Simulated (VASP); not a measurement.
MgSnSb2:

```
Mg Sn Sb
1.0
     4.68252    0.00000    0.00000
    -2.34126    4.05518    0.00000
     0.00000    0.00000    7.55813
Mg Sn Sb
1 1 2
Direct
  0.33333 0.66667 0.96813
  0.66667 0.33333 0.52377
  0.33333 0.66667 0.36311
  0.66667 0.33333 0.89499
```

- Program: VASP 6.6.1
- Task: relaxation of cell and atoms
- Functional: PBEsol
- Potentials or basis: VASP PAW PBE potentials, release 64 (Mg, Sn_d, Sb)
- Cutoff: 600 eV
- k mesh: 6 × 6 × 4
- Occupations: fermi-dirac, width 0.02 eV
- Spin: no spin polarisation

At the start: pressure -1.5 GPa; volume 35.88 Å³/atom.

Q: Where does the relaxation end?

A: Over 17 steps the energy falls by 6.8 meV/atom and the volume is 34.41 Å³/atom (-4.1 %); space group P3m1 (No. 156, to 0.1 Å) before and after.

The path:
```csv
step,energy change (eV),largest force (eV/Å),pressure (GPa),volume (Å³)
1,0.0000,0.0917,-1.45,143.52
2,-0.0255,0.0948,0.31,136.87
3,-0.0266,0.0605,-0.01,137.95
4,-0.0266,0.0571,-0.04,138.06
5,-0.0269,0.0370,-0.03,137.97
6,-0.0270,0.0239,-0.04,137.85
7,-0.0272,0.0087,0.02,137.64
8,-0.0272,0.0107,0.03,137.61
9,-0.0272,0.0089,0.00,137.70
10,-0.0272,0.0093,-0.01,137.71
11,-0.0272,0.0081,-0.01,137.71
12,-0.0272,0.0074,-0.01,137.71
13,-0.0272,0.0121,-0.01,137.70
14,-0.0272,0.0108,-0.01,137.69
15,-0.0273,0.0085,0.01,137.65
16,-0.0273,0.0080,0.01,137.64
17,-0.0273,0.0045,0.00,137.66
```

Final structure:
```
CELL_PARAMETERS angstrom
4.62637 0.00000 0.00000
-2.31318 4.00655 0.00000
0.00000 0.00000 7.42659
ATOMIC_POSITIONS crystal
Mg 0.33333 0.66667 0.96826
Sn 0.66667 0.33333 0.52323
Sb 0.33333 0.66667 0.36237
Sb 0.66667 0.33333 0.89614
```

Caveat: the PAW data sets were made with another functional, which shifts forces and pressure a little.

Time and hardware: the PBEsol cell relaxation behind this (4 atoms in its input) needed 4.6 min (wall time) on one MPI rank of Intel Xeon 6975P-C (Granite Rapids). Launch command: `mpirun -np 1 vasp_std > vasp.out`. The host was shared with other jobs.
